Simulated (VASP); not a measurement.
Co:

```xyz
2
Lattice="2.4935 0.0000 0.0000 -1.2468 2.1595 0.0000 0.0000 0.0000 4.0278" Properties=species:S:1:pos:R:3 pbc="T T T"
Co    0.0000    1.4396    1.0069
Co    1.2468    0.7198    3.0208
```

Base run:

* Program: VASP 6.6.1
* Functional: PBE
* Potentials or basis: VASP PAW PBE potentials, release 64 (Co)
* Cutoff: 520 eV
* k mesh: 14 × 14 × 8
* Occupations: fermi-dirac, width 0.3 eV
* Spin: collinear spin, ferromagnetic start
* Starting moments: [1.69, 1.69] μB

Its results: pressure 0.4 GPa; net moment 2.74 μB per cell; site moments Co +1.38 μB.

Task: The run is repeated on the same cell with these changes: occupations from fermi-dirac, width 0.3 eV to gaussian, width 0.3 eV; further incar settings from ALGO = Normal; EDIFF = 1e-06; NBANDS = 20 to ALGO = Normal; EDIFF = 1e-07; NBANDS = 20. What comes out?

Result: Pressure -0.2 GPa; net moment 3.19 μB per cell; site moments Co +1.61 μB.

Caveats: so wide a smearing shifts energies and pressures.

Of two timed runs behind this (PBE single point; inputs of 2 atoms), the shorter needed 38 s of wall time and the longer 45 s, on one MPI rank of Intel Xeon 6975P-C (Granite Rapids). Launch command: `mpirun -np 1 vasp_std > vasp.out`. The hosts were shared with other jobs, which can slow a run.
